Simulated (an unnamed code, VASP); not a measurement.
Zn3SbN3 in VASP and in the unnamed code

```
Zn Sb N
1.0
     3.38874   -3.27976    0.00044
     3.38874    3.27976    0.00044
    -3.21012    0.00000    4.55140
Zn Sb N
3 1 3
Direct
  0.64236 0.64236 0.11764
  0.75614 0.31489 0.51988
  0.31489 0.75614 0.51988
  0.06050 0.06050 0.00308
  0.41139 0.94195 0.29984
  0.94195 0.41139 0.29984
  0.69862 0.69862 0.81195
```

Alike in both runs: task single point; functional PBE; k mesh 6 × 6 × 6; occupations fermi-dirac, width 0.02 eV; no spin polarisation.

|  | VASP | unnamed code |
| --- | --- | --- |
| version | VASP 6.6.1 | unnamed code |
| potentials or method | VASP PAW PBE potentials, release 64 (Zn, Sb, N) | plane waves, PAW |
| plane-wave cutoff (eV) | 520 | 420 |
| valence electrons in the cell | 56 | 66 |

```tsv
	VASP	unnamed code	unnamed code less VASP
gap on the k mesh at the Fermi level (eV)	1.46	1.47	+0.001
pressure (GPa)	4.6	4.0	-0.57
traceless stress, the component that is largest in VASP (GPa)	0.24	0.16	-0.080
rms of the force components (eV/Å)	0.134	0.113	-0.0217
```

Atom by atom the forces differ by 0.024 eV/Å (rms over components). The functional is the same, so the differences come from potentials, cutoffs and numerics. VASP's potentials hold 56 valence electrons a cell and the unnamed code's 66, so a difference there can come from the potentials and not from the codes.

Spin-orbit coupling is off throughout.

How long it took:

- unnamed code: 10 s of wall time on 4 threads of an Arm Neoverse V2, started by `dft run input.yaml --threads 4 --pin off --max-ram 5529MiB --backend cpu --events-out ev --progress --plain --runs-dir out`.

Each run was timed once on a shared host, so it is rough. A run may also have computed things that aren't shown. The unnamed code was a development build.
